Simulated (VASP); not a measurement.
Wanted: the native input for a VASP 6.6.1 run.

```yaml
Task: relaxation of cell and atoms
Functional: PBE
Potentials_or_basis: VASP PAW PBE potentials, release 64 (In_d, Ag, F)
Cutoff: 600 eV
k_mesh: 6 × 6 × 4
Occupations: gaussian, width 0.1 eV
Spin: no spin polarisation
Dipole_correction: no
Further_INCAR_settings: ALGO = Normal; EDIFF = 1e-06; IBRION = 2; EDIFFG = -0.04; NSW = 90; ISIF = 3
```

The structure of InAg2F5 lies in POSCAR:

```
InAg2F5
1.0
    4.5739483665      0.0000000000      0.0000000000
   -2.2869741832      3.9611554810      0.0000000000
    0.0000000000      0.0000000000      6.4675462467
In Ag F
1 2 5
Direct
    0.0000000000      0.0000000000      0.5000000000
    0.3333333333      0.6666666667      0.0000000000
    0.6666666667      0.3333333333      0.0000000000
    0.3333333333      0.6666666667      0.6841078909
    0.6666666667      0.3333333333      0.6841078909
    0.6666666667      0.3333333333      0.3158921091
    0.3333333333      0.6666666667      0.3158921091
    0.0000000000      0.0000000000      0.0000000000
```

The cell was generated, and may not be a known phase.

These files were run (other wordings do the same):

INCAR

```
SYSTEM = InAg2F5
PREC = Accurate
ENCUT = 600
EDIFF = 1E-6
ISMEAR = 0
SIGMA = 0.1
LREAL = .FALSE.
LASPH = .TRUE.
NELM = 100
ALGO = Normal
ISIF = 3
LWAVE = .FALSE.
LCHARG = .FALSE.
GGA = PE
IBRION = 2
NSW = 90
EDIFFG = -0.04
```

KPOINTS

```
Automatic mesh
0
G
  6 6 4
  0 0 0
```

Potentials or basis: VASP PAW PBE potentials, release 64 (In_d, Ag, F).

Launch:

```sh
$ cat potpaw_PBE.64/In_d/POTCAR potpaw_PBE.64/Ag/POTCAR potpaw_PBE.64/F/POTCAR > POTCAR
$ mpirun -np 1 vasp_std > vasp.out
```

Results of the run:

```yaml
Relaxed_volume: 14.60 Å³/atom
Relaxed_cell: a = 4.565 Å, b = 4.565 Å, c = 6.472 Å, α = 90.00°, β = 90.00°, γ = 120.00°
Space_group_after_relaxing_to_0.1_Å: P6/mmm (No. 191)
Energy_gained_by_relaxing: 0.1 meV/atom
Ionic_steps: 2
Pressure_after_relaxing: 0.0 GPa
Largest_force_after_relaxing: 0.010 eV/Å
Band_gap_on_the_k_mesh: zero (bands 35 and 36 overlap by 0.39 eV)
```

Caveat: semilocal functionals underestimate gaps, and a narrow one can read as zero; spin-orbit coupling is left out, which moves the levels of the heavy elements.

Wall time 5.9 min on 1 thread of Intel(R) Xeon(R) 6975P-C (Granite Rapids) (shared host), peak memory 0.36 GiB.
